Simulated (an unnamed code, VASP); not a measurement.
**Two plane-wave programs on Ca3Zr2N**

```
Ca Zr N
1.0
     3.32311    0.00000    0.00000
     0.00000    3.32311    0.00000
     0.00000    0.00000   10.06116
Ca Zr N
3 2 1
Direct
  0.00000 0.00000 0.83907
  0.00000 0.00000 0.16093
  0.00000 0.00000 0.50000
  0.50000 0.50000 0.32482
  0.50000 0.50000 0.67518
  0.50000 0.50000 0.00000
```

Change from the starting cell: species swapped into the Li3Tl2Cd type (P4/mmm, No. 123).

Alike in both runs: task relaxation of cell and atoms; functional PBE; k mesh 6 × 6 × 2; occupations gaussian, width 0.1 eV; no spin polarisation.

|  | VASP | unnamed code |
| --- | --- | --- |
| version | VASP 6.6.1 | unnamed code |
| potentials or method | VASP PAW PBE potentials, release 64 (Ca_sv, Zr_sv, N) | scalar-relativistic, plane waves, PAW |
| plane-wave cutoff (eV) | 600 | 420 |
| valence electrons in the cell | 59 | 59 |

```csv
,VASP,unnamed code,unnamed code less VASP
"gap on the k mesh at the Fermi level, each at its own relaxed structure (eV)",none,none,-
relaxed volume (Å³/atom),22.95,23.20,+0.253
relaxed length of the cell vector where the two differ most in proportion (Å),14.251,14.575,+0.3238
```

A gap of «none» marks a metal or a gap that the smearing closes.

Noted on VASP's run: the volume moved by over 15 %.

Time and hardware:

|  | VASP | unnamed code |
| --- | --- | --- |
| wall time | not given | 38 s |
| run on | 1 core | 1 thread |
| processor | virtual AMD Turin | AMD EPYC 9R45 (Zen 5) |
| launch command | `mpirun -np 1 vasp_std > vasp.out` | `dft run input.yaml --threads 1 --pin off --max-ram 2560MiB --backend cpu --events-out ev --progress --plain --runs-dir out` |

Each run was timed once on a host shared with other jobs, which can slow it. The unnamed code's time covers its whole relaxation, of 16 steps. The unnamed code was a development build.
